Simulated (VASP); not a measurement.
Crystal: Cs.

```
CELL_PARAMETERS angstrom
-2.46644 2.46644 3.45739
2.46644 -2.46644 3.45739
2.46644 2.46644 -3.45739
ATOMIC_POSITIONS crystal
Cs 0.00000 0.00000 0.00000
```

```yaml
Program: VASP 6.6.1
Task: relaxation of cell and atoms
Functional: PBE
Potentials_or_basis: VASP PAW PBE potentials, release 64 (Cs_sv)
Cutoff: 600 eV
k_mesh: 12 × 12 × 12
Occupations: gaussian, width 0.1 eV
Spin: no spin polarisation
```

At the start: pressure 1.1 GPa; volume 84.13 Å³/atom.

**Question.** Where does the relaxation end?

**Answer.** Over 5 steps the energy falls by 91.9 meV/atom and the volume is 117.44 Å³/atom (+39.6 %); space group Fm-3m (No. 225, to 0.1 Å) before and after.

The path:
| step | energy change (eV) | largest force (eV/Å) | pressure (GPa) | volume (Å³) |
| --- | --- | --- | --- | --- |
| 1 | 0.0000 | 0.0000 | 1.11 | 84.13 |
| 2 | -0.0418 | 0.0000 | 0.74 | 91.41 |
| 3 | -0.0911 | 0.0000 | 0.07 | 113.29 |
| 4 | -0.0919 | 0.0000 | 0.02 | 116.30 |
| 5 | -0.0919 | 0.0000 | -0.01 | 117.44 |

Final structure:
```cif
data_structure
_symmetry_space_group_name_H-M 'P 1'
_symmetry_Int_Tables_number 1
_cell_length_a 5.4889
_cell_length_b 5.4889
_cell_length_c 5.4889
_cell_angle_alpha 119.713
_cell_angle_beta 119.713
_cell_angle_gamma 90.497
_cell_volume 117.44
loop_
_atom_site_label
_atom_site_type_symbol
_atom_site_fract_x
_atom_site_fract_y
_atom_site_fract_z
_atom_site_occupancy
Cs1 Cs 0.00000 0.00000 0.00000 1
```

Caveat: the volume moved by over 15 % at a fixed basis, so the end points are rough.

The PBE cell relaxation behind this took 6.1 min (wall time) on one MPI rank of Intel Xeon Platinum 8259CL (Skylake/Cascade Lake). The command was `mpirun -np 1 vasp_std > vasp.out`. The host was shared with other jobs, which can slow a run.
